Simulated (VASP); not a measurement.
A run of VASP 6.6.1 is set up as follows.

File INCAR:

```
SYSTEM = BaFePF
  PREC = Accurate
  ENCUT = 520
  EDIFF = 1E-6
  ISMEAR = -1
  SIGMA = 0.1
  LREAL = .False.
  LASPH = .True.
  NELM = 150
  ALGO = Normal
  ISIF = 2
  LWAVE = .False.
  LCHARG = .False.
  ISPIN = 2
  MAGMOM = 0 0 4 -4 0 0 0 0
  LORBIT = 11
  LMAXMIX = 4
  GGA = PE
  NBANDS = 44
  LUSENCCL = .False.
```

File KPOINTS:

```
Automatic mesh
0
Gamma
  4 4 2
  0 0.5 0
```

The input POSCAR:

```
BaFePF
1.0
    4.1961040000     -0.1522840000      0.1567740000
   -0.1522840000      4.2319090000      0.0837880000
    0.3565170000      0.1905420000      9.3620310000
Ba Fe P F
2 2 2 2
Direct
    0.2339460000      0.2468670000      0.3377510000
    0.7577910000      0.7306320000      0.6681180000
    0.2517780000      0.7400970000      0.9950760000
    0.7464770000      0.2479940000      0.0062370000
    0.7588290000      0.7628080000      0.1390380000
    0.2571280000      0.2375770000      0.8520510000
    0.2596870000      0.7493130000      0.4999590000
    0.7488490000      0.2448230000      0.4929170000
```

Potentials or basis: VASP PAW PBE potentials, release 64 (Ba_sv, Fe, P, F).

Launch:

```sh
$ cat potpaw_PBE.64/Ba_sv/POTCAR potpaw_PBE.64/Fe/POTCAR potpaw_PBE.64/P/POTCAR potpaw_PBE.64/F/POTCAR > POTCAR
$ mpirun -np 1 vasp_std > vasp.out
```

(1) What does it give for the band gap on the k mesh?

(2) Predict the net moment.

(3) What does it give for the site moments?

(4) What does it give for the largest force?

Results:

(1) zero (filled and empty bands overlap).

(2) -0.01 μB per cell.

(3) Ba -0.00, +0.00; Fe +2.57, -2.58; P +0.00, -0.01; F -0.00, +0.00 μB.

(4) 1.834 eV/Å.

Caveat: the k points lie up to 0.38 Å⁻¹ apart; spin-orbit coupling is left out, which moves the levels of the heavy elements; forces of over 1 eV/Å act on the atoms, so gaps and moduli don't describe the material at rest.

Time and hardware: the PBE single point behind this (8 atoms in its input) needed 2.2 min of wall time on one NVIDIA H100 GPU, with one MPI rank of AMD EPYC 7R13 (Zen 3). The host and GPU were shared, so the time is rough.
